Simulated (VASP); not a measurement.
Sn2TeAs2, 5 atoms in the cell. The structure is hexagonal, space group P6mm (No. 183). Conventional cell: a = 5.175 Å, b = 5.175 Å, c = 5.854 Å, α = 90.00°, β = 90.00°, γ = 120.00°. Sn (site symmetry 3m) has 2 As at 2.90 to 2.95 Å and 3 Sn at 2.99 Å and 3 Te at 3.79 Å within 3.8 Å. Within 4.0 Å of Te (site symmetry 6mm) lie 6 As at 3.04 Å and 6 Sn at 3.79 Å. Within 3.8 Å of As (site symmetry 3m) lie 2 Sn at 2.90 to 2.95 Å and 3 As at 2.99 Å and 3 Te at 3.04 Å. The cell was generated, and may not be a known phase.

| Property | Result |
| --- | --- |
| Program | VASP 6.6.1 |
| Task | single point |
| Functional | PBE |
| Potentials or basis | VASP PAW PBE potentials, release 64 (Sn_d, Te, As) |
| Cutoff | 500 eV |
| k mesh | 4 × 4 × 3 |
| Occupations | gaussian, width 0.2 eV |
| Spin | no spin polarisation |
| Dipole correction | no |
| Further INCAR settings | ALGO = Normal; EDIFF = 1e-06; NBANDS = 30 |

Potentials or basis: VASP PAW PBE potentials, release 64 (Sn_d, Te, As).

The run is started by

```sh
$ cat potpaw_PBE.64/Sn_d/POTCAR potpaw_PBE.64/Te/POTCAR potpaw_PBE.64/As/POTCAR > POTCAR
$ mpirun -np 1 vasp_std > vasp.out
```

Hardware: 1 thread of Intel Xeon 8481C (shared host).

Question: How long does it take, and how much memory?

Answer: It took 54 s on 1 thread of Intel Xeon 8481C, with other jobs on the host, peak memory 0.26 GiB. Counts: scf iterations 14, k points 8.
